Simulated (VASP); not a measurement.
Ag, 1 atom in the cell. Symmetry: Fm-3m, No. 225, cubic system. The conventional cell has a = 4.085 Å, b = 4.085 Å, c = 4.085 Å, α = 90.00°, β = 90.00°, γ = 90.00°. Ag (site symmetry m-3m) has 12 Ag at 2.89 Å within 3.8 Å. 

```yaml
Program: VASP 6.6.1
Task: relaxation of cell and atoms
Functional: PBE
Potentials_or_basis: VASP PAW PBE potentials, release 64 (Ag)
Cutoff: 500 eV
k_mesh: 18 × 18 × 18
Occupations: gaussian, width 0.1 eV
Spin: no spin polarisation
Dipole_correction: no
Further_INCAR_settings: ALGO = Normal; EDIFF = 1e-07; IBRION = 2; EDIFFG = -0.002; NSW = 100; ISIF = 3
```

Potentials or basis: VASP PAW PBE potentials, release 64 (Ag).

Launch:

```bash
$ cat potpaw_PBE.64/Ag/POTCAR > POTCAR
$ mpirun -np 1 vasp_std > vasp.out
```

Hardware: 1 thread of Intel(R) Xeon(R) Processor (Emerald Rapids), with other jobs on the host.

**Question.** Estimate the wall time of this run.

**Answer.** Run time: 44 s on 1 thread of Intel(R) Xeon(R) Processor (Emerald Rapids), on a shared host, peak memory 0.17 GiB. Counts: scf iterations 26, k points 195, ion steps 3.
